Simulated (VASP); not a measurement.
Here is a VASP 6.6.1 calculation.

File INCAR:

```
SYSTEM = HfB5C2
PREC = Accurate
ENCUT = 600
EDIFF = 1E-6
ISMEAR = 0
SIGMA = 0.2
LREAL = .False.
LASPH = .True.
NELM = 120
ALGO = Normal
ISIF = 2
LWAVE = .False.
LCHARG = .True.
GGA = PE
LELF = .True.
LVHAR = .True.
NBANDS = 26
GGA_COMPAT = .False.
```

KPOINTS

```
Automatic mesh
0
Gamma
  4 4 3
  0 0 0
```

Contents of POSCAR:

```
HfB5C2
1.0
    3.5474891302      0.0000000000      0.0000000000
    0.0000000000      3.9369996443      0.0000000000
    0.0000000000      0.0000000000      5.8438723283
Hf B C
1 5 2
Direct
    0.0000000000      0.0000000000      0.0000000000
    0.5000000000      0.5000000000      0.7226450738
    0.5000000000      0.5000000000      0.0000000000
    0.5000000000      0.5000000000      0.2773549262
    0.5000000000      0.2011487656      0.5000000000
    0.5000000000      0.7988512344      0.5000000000
    0.8001577602      0.5000000000      0.5000000000
    0.1998422398      0.5000000000      0.5000000000
```

Potentials or basis: VASP PAW PBE potentials, release 64 (Hf_pv, B, C).

Run with:

```bash
$ cat potpaw_PBE.64/Hf_pv/POTCAR potpaw_PBE.64/B/POTCAR potpaw_PBE.64/C/POTCAR > POTCAR
$ mpirun -np 1 vasp_std > vasp.out
```

Question: Estimate the largest force.

Answer: 0.064 eV/Å.

Question: Estimate the band gap on the k mesh.

Answer: Zero (an odd number of electrons rules out a gap without spin polarisation).

Stress tensor (GPa, compression positive):
```
-0.37  0.00  0.00
 0.00 -0.28  0.00
 0.00  0.00  0.59
```

Caveat: the k points lie up to 0.44 Å⁻¹ apart, too coarse for converged energies and pressures of a metal; spin-orbit coupling is left out, which moves the levels of the heavy elements; an odd number of electrons without spin polarisation forces a metal; a magnetic or distorted state may lie lower.

The PBE single point behind this (8 atoms in its input) took 51 s of wall time on one MPI rank of Intel Xeon 8481C. The host was shared with other jobs, which can slow a run.
